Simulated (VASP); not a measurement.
Set up this calculation in VASP 6.6.1, as the native input.

```
Task                   : single point
Functional             : PBE
Potentials or basis    : VASP PAW PBE potentials, release 64 (Mg, Se)
Cutoff                 : 600 eV
k mesh                 : 3 × 3 × 3
Occupations            : gaussian, width 0.2 eV
Spin                   : no spin polarisation
Dipole correction      : no
Further INCAR settings : ALGO = Normal; EDIFF = 1e-06; NBANDS = 24
```

The structure of Mg3Se4 lies in POSCAR:

```
Mg3Se4
1.0
    5.8292211356      0.0000000000      0.0000000000
    0.0000000000      5.8292211356      0.0000000000
    0.0000000000      0.0000000000      5.8292211356
Mg Se
3 4
Direct
    0.0000000000      0.0000000000      0.5000000000
    0.5000000000      0.0000000000      0.0000000000
    0.0000000000      0.5000000000      0.0000000000
    0.7358072544      0.2641927456      0.2641927456
    0.2641927456      0.7358072544      0.2641927456
    0.2641927456      0.2641927456      0.7358072544
    0.7358072544      0.7358072544      0.7358072544
```

The cell was generated, and may not be a known phase.

These files were run (other wordings do the same):

INCAR

```
SYSTEM = Mg3Se4
PREC = Accurate
ENCUT = 600
EDIFF = 1E-6
ISMEAR = 0
SIGMA = 0.2
LREAL = .FALSE.
LASPH = .TRUE.
NELM = 120
ALGO = Normal
ISIF = 2
LWAVE = .FALSE.
LCHARG = .TRUE.
GGA = PE
LELF = .TRUE.
LVHAR = .TRUE.
NBANDS = 24
GGA_COMPAT = .FALSE.
```

KPOINTS

```
regular mesh
0
G
  3 3 3
  0 0 0
```

Potentials or basis: VASP PAW PBE potentials, release 64 (Mg, Se).

Command:

```console
$ cat potpaw_PBE.64/Mg/POTCAR potpaw_PBE.64/Se/POTCAR > POTCAR
$ mpirun -np 1 vasp_std > vasp.out
```

It gave:

```yaml
Pressure: 0.1 GPa
Largest_force: 0.027 eV/Å
Band_gap_on_the_k_mesh: zero (bands 15 and 16 overlap by 0.29 eV)
```

Caveat: semilocal functionals underestimate gaps, and a narrow one can read as zero.

Run time: 45 s on 1 thread of Intel Xeon 8481C, on a shared host, peak memory 0.32 GiB.
